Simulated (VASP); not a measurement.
# Al3V2N5 (P-6m2) in VASP: single point with PBE

Aim: the single point of Al3V2N5 with PBE.

Everything below comes from runs of VASP 6.6.1. Logs are shortened: lines on timing, memory, paths and dates and some standing lists are left out, and cuts for length are marked.

## (1) The cell of the first run

Symmetry: P-6m2, No. 187, hexagonal system. The conventional cell has a = 2.802 Å, b = 2.802 Å, c = 12.965 Å, α = 90.00°, β = 90.00°, γ = 120.00°. Al (site symmetry 3m) has 6 N at 2.06 to 2.07 Å and 7 Al at 2.58 to 2.80 Å and 1 V at 2.59 Å within 2.9 Å. Within 2.9 Å of Al (site symmetry -6m2) lie 6 N at 2.06 Å and 2 V at 2.60 Å and 6 Al at 2.80 Å. V (site symmetry 3m) has 6 N at 2.08 to 2.09 Å and 2 Al at 2.59 to 2.60 Å and 6 V at 2.80 Å within 2.9 Å. N (site symmetry -6m2) has 6 Al at 2.07 Å and 8 N at 2.57 to 2.80 Å within 2.9 Å. N (site symmetry 3m) has 3 Al at 2.06 Å and 3 V at 2.08 Å and 8 N at 2.57 to 2.80 Å within 2.9 Å. N (site symmetry 3m) has 3 Al at 2.06 Å and 3 V at 2.09 Å and 8 N at 2.57 to 2.80 Å within 2.9 Å.

## (2) Single point, PBE

Input file POSCAR:

```
Al3V2N5
1.0
    2.8022893100      0.0000000000      0.0000000000
   -1.4011446550      2.4268537312      0.0000000000
    0.0000000000      0.0000000000     12.9654558687
Al V N
3 2 5
Direct
    0.6666666667      0.3333333333      0.9005077211
    0.6666666667      0.3333333333      0.0994922789
    0.6666666667      0.3333333333      0.5000000000
    0.6666666667      0.3333333333      0.2994551221
    0.6666666667      0.3333333333      0.7005448779
    0.3333333333      0.6666666667      0.0000000000
    0.3333333333      0.6666666667      0.1981910308
    0.3333333333      0.6666666667      0.4010416035
    0.3333333333      0.6666666667      0.5989583965
    0.3333333333      0.6666666667      0.8018089692
```

Input file INCAR.step1:

```
PREC     = Accurate       # precision mode
ENCUT    = 520            # plane-wave cutoff, eV
EDIFF    = 1E-6           # SCF threshold, eV
ISMEAR   = 0              # smearing method
SIGMA    = 0.1            # smearing width, eV
LREAL    = F              # projectors in reciprocal space
LASPH    = T              # aspherical terms in the spheres
NELM     = 80             # most SCF steps
ALGO     = Normal         # electronic algorithm
ISIF     = 2              # what is computed and relaxed
LWAVE    = F              # write WAVECAR
LCHARG   = T              # write CHGCAR
LMAXMIX  = 4              # l up to which the mixer works
GGA      = PE             # functional
NBANDS   = 41             # bands
```

Input file KPOINTS.step1:

```
Automatic mesh
0
Gamma
  18 18 4
```

Input file INCAR.step2:

```
PREC     = Accurate       # precision mode
ENCUT    = 520            # plane-wave cutoff, eV
EDIFF    = 1E-6           # SCF threshold, eV
ISMEAR   = -5             # smearing method
SIGMA    = 0.1            # smearing width, eV
LREAL    = F              # projectors in reciprocal space
LASPH    = T              # aspherical terms in the spheres
NELM     = 80             # most SCF steps
ALGO     = Normal         # electronic algorithm
ISIF     = 2              # what is computed and relaxed
LWAVE    = F              # write WAVECAR
LCHARG   = F              # write CHGCAR
LMAXMIX  = 4              # l up to which the mixer works
GGA      = PE             # functional
LORBIT   = 11             # projections on sites
NEDOS    = 2001           # points of the DOS
ICHARG   = 11             # starting density
```

Input file KPOINTS.step2:

```
Automatic mesh
0
Gamma
  27 27 6
```

Potentials or basis: VASP PAW PBE potentials, release 64 (Al, V_sv, N).

Launch:

```console
> cat potpaw_PBE.64/Al/POTCAR potpaw_PBE.64/V_sv/POTCAR potpaw_PBE.64/N/POTCAR > POTCAR
> cp INCAR.step1 INCAR
> cp KPOINTS.step1 KPOINTS
> mpirun -np 1 vasp_std > vasp.out
> cp INCAR.step2 INCAR
> cp KPOINTS.step2 KPOINTS
> mpirun -np 1 vasp_std > vasp.out
```

OUTCAR:

```text
PREC = Accurate
   ENCUT = 520
   EDIFF = 1E-6
   ISMEAR = -5
   LREAL = F
   LASPH = T
   NELM = 80
   ISIF = 2
   GGA = PE
   LORBIT = 11
   ICHARG = 11

 ion  position               nearest neighbor table
   1  0.667  0.333  0.901-  10 2.06  10 2.06  10 2.06   6 2.07   6 2.07   6 2.07   2 2.58   5 2.59

   2  0.667  0.333  0.099-   7 2.06   7 2.06   7 2.06   6 2.07   6 2.07   6 2.07   1 2.58   4 2.59

   3  0.667  0.333  0.500-   8 2.06   9 2.06   8 2.06   9 2.06   8 2.06   9 2.06   4 2.60   5 2.60

   4  0.667  0.333  0.299-   7 2.08   7 2.08   7 2.08   8 2.09   8 2.09   8 2.09   2 2.59   3 2.60

   5  0.667  0.333  0.701-  10 2.08  10 2.08  10 2.08   9 2.09   9 2.09   9 2.09   1 2.59   3 2.60

   6  0.333  0.667  0.000-   1 2.07   2 2.07   1 2.07   2 2.07   1 2.07   2 2.07
   7  0.333  0.667  0.198-   2 2.06   2 2.06   2 2.06   4 2.08   4 2.08   4 2.08
   8  0.333  0.667  0.401-   3 2.06   3 2.06   3 2.06   4 2.09   4 2.09   4 2.09
   9  0.333  0.667  0.599-   3 2.06   3 2.06   3 2.06   5 2.09   5 2.09   5 2.09
  10  0.333  0.667  0.802-   1 2.06   1 2.06   1 2.06   5 2.08   5 2.08   5 2.08

  LATTYP: Found a hexagonal cell.
 ALAT       =     2.8022893100
 C/A-ratio  =     4.6267370833

  Lattice vectors:

 A1 = (   2.8022893100,   0.0000000000,   0.0000000000)
 A2 = (  -1.4011446550,   2.4268537312,   0.0000000000)
 A3 = (   0.0000000000,   0.0000000000,  12.9654558687)

Analysis of symmetry for initial positions (statically):
=====================================================================
 Subroutine PRICEL returns:
 Original cell was already a primitive cell.

 Routine SETGRP: Setting up the symmetry group for a
 hexagonal supercell.

 Subroutine GETGRP returns: Found 12 space group operations
 (whereof 12 operations were pure point group operations)
 out of a pool of 24 trial point group operations.

The static configuration has the point symmetry D_3h.

Analysis of symmetry for dynamics (positions and initial velocities):
=====================================================================
 Subroutine PRICEL returns:
 Original cell was already a primitive cell.

 Routine SETGRP: Setting up the symmetry group for a
 hexagonal supercell.

 Subroutine GETGRP returns: Found 12 space group operations
 (whereof 12 operations were pure point group operations)
 out of a pool of 24 trial point group operations.

The dynamic configuration has the point symmetry D_3h.

 Subroutine INISYM returns: Found 12 space group operations
 (whereof 12 operations are pure point group operations),
 and found     1 'primitive' translations

----------------------------------------------------------------------------------------

                                     Primitive cell

  volume of cell :      88.1748

  direct lattice vectors                    reciprocal lattice vectors
     2.802289310  0.000000000  0.000000000     0.356851092  0.206028074  0.000000000
    -1.401144655  2.426853731  0.000000000     0.000000000  0.412056148  0.000000000
     0.000000000  0.000000000 12.965455869     0.000000000  0.000000000  0.077128025

  length of vectors
     2.802289310  2.802289310 12.965455869     0.412056148  0.412056148  0.077128025

  position of ions in fractional coordinates (direct lattice)
     0.666666667  0.333333333  0.900507721
     0.666666667  0.333333333  0.099492279
     0.666666667  0.333333333  0.500000000
     0.666666667  0.333333333  0.299455122
     0.666666667  0.333333333  0.700544878
     0.333333333  0.666666667  0.000000000
     0.333333333  0.666666667  0.198191031
     0.333333333  0.666666667  0.401041603
     0.333333333  0.666666667  0.598958397
     0.333333333  0.666666667  0.801808969

  ion indices of the primitive-cell ions
   primitive index   ion index
                 1           1
                 2           2
                 3           3
                 4           4
                 5           5
                 6           6
                 7           7
                 8           8
                 9           9
                10          10

----------------------------------------------------------------------------------------

 KPOINTS: Automatic mesh

Automatic generation of k-mesh.
 Grid dimensions read from file:
 generate k-points for:   27   27    6

 Generating k-lattice:

  Cartesian coordinates                     Fractional coordinates (reciprocal lattice)
     0.013216707  0.007630669  0.000000000     0.037037037  0.000000000  0.000000000
     0.000000000  0.015261339  0.000000000     0.000000000  0.037037037  0.000000000
     0.000000000  0.000000000  0.012854671     0.000000000  0.000000000  0.166666667

  Length of vectors
     0.015261339  0.015261339  0.012854671

  Shift w.r.t. Gamma in fractional coordinates (k-lattice)
     0.000000000  0.000000000  0.000000000

 TETIRR: Found   4434 inequivalent tetrahedra from    26244

 Subroutine IBZKPT returns following result:
 ===========================================

 Found    300 irreducible k-points:

 Following reciprocal coordinates:
            Coordinates               Weight
  0.000000  0.000000  0.000000      1.000000
  0.037037  0.000000  0.000000      6.000000
  0.074074  0.000000  0.000000      6.000000
  0.111111 -0.000000  0.000000      6.000000
  0.148148  0.000000  0.000000      6.000000
  0.185185 -0.000000  0.000000      6.000000
[... 16 lines left out ...]
  0.333333  0.037037  0.000000     12.000000
  0.370370  0.037037  0.000000     12.000000
 [... further k-points ...]
   k-points           NKPTS =    300   k-points in BZ     NKDIM =    300   number of bands    NBANDS=     36
   number of dos      NEDOS =   2001   number of ions     NIONS =     10
   total plane-waves  NPLWV =  55296
   dimension x,y,z NGX =    24 NGY =   24 NGZ =   96
   dimension x,y,z NGXF=    48 NGYF=   48 NGZF=  192
   ions per type =               3   2   5
   NGX,Y,Z   is equivalent  to a cutoff of  14.24, 14.24, 12.31 a.u.
   NGXF,Y,Z  is equivalent  to a cutoff of  28.48, 28.48, 24.62 a.u.
 SYSTEM =  unknown system
   PREC   = accura    normal or accurate (medium, high low for compatibility)
   ISTART =      0    job   : 0-new  1-cont  2-samecut
   ICHARG =     11    charge: 1-file 2-atom 10-const
   ISPIN  =      1    spin polarized calculation?
   LNONCOLLINEAR =      F non collinear calculations
   LSORBIT =      F    spin-orbit coupling
   LASPH  =      T    aspherical Exc in radial PAW
   ENCUT  =  520.0 eV  38.22 Ry    6.18 a.u.   5.21  5.21 24.11*2*pi/ulx,y,z
   NELM   =     80;   NELMIN=  2; NELMDL=  0     # of ELM steps
   EDIFF  = 0.1E-05   stopping-criterion for ELM
   LREAL  =      F    real-space projection
   EDIFFG = 0.1E-04   stopping-criterion for IOM
   NSW    =      0    number of steps for IOM
   IBRION =     -1    ionic relax: 0-MD 1-quasi-New 2-CG
   NFREE  =      0    steps in history (QN), initial steepest desc. (CG)
   ISIF   =      2    stress and relaxation
   ISYM   =      2    0-nonsym 1-usesym 2-fastsym
   POTIM  = 0.5000    time-step for ionic-motion
   TEBEG  =    0.0;   TEEND  =   0.0 temperature during run
   PSTRESS=    0.0 pullay stress
   NELECT =      60.0000    total number of electrons
   NUPDOWN=      -1.0000    fix difference up-down
   EMIN   =  10.00;   EMAX   =-10.00  energy-range for DOS
   EFERMI =   0.00;   METHOD = LEGACY
   ISMEAR =    -5;   SIGMA  =   0.10  broadening in eV -4-tet -1-fermi 0-gaus
   EFERMI_NEDOS =   21; number of points for ismear=-14 and -15
   IALGO  =     38    algorithm
   IMIX   =      4    mixing-type and parameters
     AMIX     =   0.40;   BMIX     =  1.00
     AMIX_MAG =   1.60;   BMIX_MAG =  1.00
  volume/ion in A,a.u.               =       8.82        59.50
  Fermi-wavevector in a.u.,A,eV,Ry     =   1.439938  2.721088 28.210611  2.073421
  Thomas-Fermi vector in A             =   2.558738
   LORBIT       =     11    0 simple, 1 ext, 2 COOP (PROOUT), +10 PAW based schemes
   GGA     = PE    functional components
   LHFCALC =     F    Hartree Fock is set to
   AEXX    =    0.0000 exact exchange contribution
   IVDW    =     0    specifies the selected vdW correction
   LEPSILON=     F    determine dielectric tensor
   LRPA    =     F    only Hartree local field effects (RPA)
 non-spin polarized calculation
 Fermi weights with tetrahedron method with Bloechl corrections
  energy-cutoff  :      520.00
  volume of cell :       88.17
 maximum number of plane-waves:      2402
 NGX is ok and might be reduce to    24

 number of electron      60.0000010 magnetization

 Free energy of the ion-electron system (eV)
  ---------------------------------------------------
  ext. energy  EPLUGINS =         0.00000000
  ---------------------------------------------------
  free energy    TOTEN  =       -79.03571163 eV

  energy without entropy =      -79.03571163  energy(sigma->0) =      -79.03571163

 E-fermi :  11.2168     XC(G=0): -12.6152

 val. band max:       11.2313838270   @ k =   0.0000   0.0000   0.0000
 cond. band min:      11.1997867105   @ k =   0.3333   0.3333   0.5000
 fundamental gap:     -0.0315971166
 Fermi energy:        11.2168393539

 k-point     1 :       0.0000    0.0000    0.0000
  band No.  band energies     occupation
      1     -53.8119      2.00000
      2     -53.8119      2.00000
      3     -27.8238      2.00000
      4     -27.8231      2.00000
      5     -27.3607      2.00000
      6     -27.3607      2.00000
[... 925 lines left out ...]
     35      13.0460      0.00000
     36      13.6090      0.00000

 [... further k-points ...]

------------------------ aborting loop because EDIFF is reached ----------------------------------------

  FORCE on cell =-STRESS in cart. coord.  units (eV):
  Direction    XX          YY          ZZ          XY          YZ          ZX
  --------------------------------------------------------------------------------------
  -------------------------------------------------------------------------------------
  Total        0.1395455      0.1395455      0.1152162      0.0000000      0.0000000     -0.0000000
  in kB        2.5356084      2.5356084      2.0935336      0.0000000      0.0000000     -0.0000000
  external PRESSURE =       2.3882501 kB  Pullay stress =       0.0000000 kB

 VOLUME and BASIS-vectors are now :
 -----------------------------------------------------------------------------
  energy-cutoff  :      520.00
  volume of cell :       88.17
      direct lattice vectors                 reciprocal lattice vectors
     2.802289310  0.000000000  0.000000000     0.356851092  0.206028074  0.000000000
    -1.401144655  2.426853731  0.000000000     0.000000000  0.412056148  0.000000000
     0.000000000  0.000000000 12.965455869     0.000000000  0.000000000  0.077128025

 POSITION                                       TOTAL-FORCE (eV/Angst)
 -----------------------------------------------------------------------------------
      1.40114      0.80895     11.67549        -0.000000     -0.000000     -0.008216
      1.40114      0.80895      1.28996        -0.000000     -0.000000      0.008216
      1.40114      0.80895      6.48273        -0.000000     -0.000000      0.000000
      1.40114      0.80895      3.88257         0.000000      0.000000     -0.001226
      1.40114      0.80895      9.08288        -0.000000     -0.000000      0.001226
     -0.00000      1.61790      0.00000        -0.000000     -0.000000      0.000000
     -0.00000      1.61790      2.56964        -0.000000      0.000000     -0.052969
     -0.00000      1.61790      5.19969         0.000000     -0.000000      0.048054
     -0.00000      1.61790      7.76577         0.000000     -0.000000     -0.048054
     -0.00000      1.61790     10.39582        -0.000000     -0.000000      0.052969
 -----------------------------------------------------------------------------------
    total drift:                               -0.006089      0.003516      0.000000

  FREE ENERGIE OF THE ION-ELECTRON SYSTEM (eV)
  ---------------------------------------------------
  free  energy   TOTEN  =       -79.0357116250 eV

  energy  without entropy=      -79.0357116250  energy(sigma->0) =      -79.03571163

 total charge

# of ion       s       p       d       tot
------------------------------------------
    1        0.332   0.394   0.000   0.726
    2        0.332   0.394   0.000   0.726
    3        0.331   0.398   0.000   0.730
    4        2.251   6.289   3.131  11.671
    5        2.251   6.289   3.131  11.671
    6        1.245   2.564   0.000   3.808
    7        1.243   2.524   0.000   3.767
    8        1.242   2.523   0.000   3.766
    9        1.242   2.523   0.000   3.766
   10        1.243   2.524   0.000   3.767
--------------------------------------------------
tot         11.713  26.424   6.261  44.398
```

Wall time 31 min (1 thread of Intel Xeon 8259CL, shared host); peak memory 0.8 GiB.

What came out:

- Valence electrons inside the program's atomic spheres: Al 0.73; V 11.67; N 3.81, 3.77 (each value once)

Levels at points of the mesh, in eV from the Fermi level:
| k point | band 27 | band 28 | band 29 | band 30 | band 31 | band 32 | band 33 | band 34 |
| --- | --- | --- | --- | --- | --- | --- | --- | --- |
| (0.00, 0.00, 0.00) | -1.77 | -1.77 | -1.23 | 0.01 | 1.36 | 1.36 | 1.55 | 1.56 |
| (0.00, 0.00, 0.50) | -1.76 | -1.76 | -0.54 | -0.22 | 1.35 | 1.35 | 1.60 | 1.60 |

Caveat: the run has no spin polarisation; tetrahedron occupations give inexact forces and stress in metals.
